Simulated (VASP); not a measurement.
A run of VASP 6.6.1 is set up as follows.

File POSCAR:

```
PbS
1.0
    0.0000000000      2.9853913009      2.9853913009
    2.9853913009      0.0000000000      2.9853913009
    2.9853913009      2.9853913009      0.0000000000
Pb S
1 1
Direct
    0.0000000000      0.0000000000      0.0000000000
    0.5000000000      0.5000000000      0.5000000000
```

INCAR.step1

```
SYSTEM = PbS
PREC = Accurate
ENCUT = 520
EDIFF = 1E-5
ISMEAR = -1
SIGMA = 0.05
LREAL = .False.
LASPH = .True.
NELM = 80
ALGO = Normal
ISIF = 2
LWAVE = .True.
LCHARG = .False.
GGA = PE
NBANDS = 17
```

INCAR.step2

```
SYSTEM = PbS
PREC = Accurate
ENCUT = 520
EDIFF = 1E-6
ISMEAR = -1
SIGMA = 0.05
LREAL = .False.
LASPH = .True.
NELM = 80
ALGO = Normal
ISIF = 2
LWAVE = .False.
LCHARG = .False.
GGA = PE
LHFCALC = .True.
AEXX = 0.25
PRECFOCK = Normal
ISTART = 1
NBANDS = 17
```

KPOINTS

```
regular mesh
0
Gamma
  4 4 4
  0 0 0
```

Potentials or basis: VASP PAW PBE potentials, release 64 (Pb_d, S).

Launch:

```console
$ cat potpaw_PBE.64/Pb_d/POTCAR potpaw_PBE.64/S/POTCAR > POTCAR
$ cp INCAR.step1 INCAR
$ mpirun -np 1 vasp_std > vasp.out
$ cp INCAR.step2 INCAR
$ mpirun -np 1 vasp_std > vasp.out
```

Task: What does it give for the band gap on the k mesh?

Result: 1.56 eV.

Task: Predict the pressure.

Result: -0.2 GPa.

Caveat: the k points lie up to 0.46 Å⁻¹ apart; the PAW data sets were made with another functional, which shifts forces and pressure a little; spin-orbit coupling is left out, which moves the levels of the heavy elements. A k mesh can miss the band edges.

The PBE0 single point behind this (2 atoms in its input) took 13 min of wall time on one MPI rank of Intel Xeon Platinum 8259CL (Skylake/Cascade Lake). The host was shared with other jobs.
